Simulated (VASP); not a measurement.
Input of a VASP 6.6.1 run:

File INCAR:

```
SYSTEM = In4Sb3As
PREC = Accurate ; ENCUT = 520
EDIFF = 1E-7 ; ISMEAR = -1
SIGMA = 0.02 ; LREAL = .False.
LASPH = .True. ; NELM = 100
ALGO = Normal ; ISIF = 2
LWAVE = .False. ; LCHARG = .False.
GGA = PE ; NBANDS = 46
KPAR = 2
```

The input KPOINTS:

```
Automatic mesh
0
Gamma
  6 6 4
  0 0 0
```

POSCAR

```
In4Sb3As
1.0
    8.4567716377     -2.2757657605      0.0290951168
    8.4567716377      2.2757657605      0.0290951168
   -3.6886205826      0.0000000000      6.9508744731
As Sb In
1 3 4
Direct
   -0.0002423344     -0.0002423344      0.6654016457
    0.7475031044      0.7475031044      0.0791245076
    0.5000229778      0.5000229778      0.1689515801
    0.2538426704      0.2538426704      0.5874607500
    0.1794563903      0.1794563903      0.8434367422
    0.9376547266      0.9376547266      0.2830731242
    0.6877817449      0.6877817449      0.3560343460
    0.4439807199      0.4439807199      0.7665173041
```

Potentials or basis: VASP PAW PBE potentials, release 64 (As, Sb, In_d).

Launch:

```sh
$ cat potpaw_PBE.64/As/POTCAR potpaw_PBE.64/Sb/POTCAR potpaw_PBE.64/In_d/POTCAR > POTCAR
$ mpirun -np 2 vasp_std > vasp.out
```

(1) Predict the band gap on the k mesh.

(2) Predict the pressure.

Results:

(1) 0.01 eV.

(2) 1.5 GPa.

Caveat: semilocal functionals underestimate gaps, and a narrow one can read as zero; spin-orbit coupling is left out, which moves the levels of the heavy elements.

Time and hardware: the PBE single point behind this (8 atoms in its input) took 12 min (wall time) on 2 MPI ranks of Intel Xeon Platinum 8488C (Sapphire Rapids). The host was shared, so the time is rough.
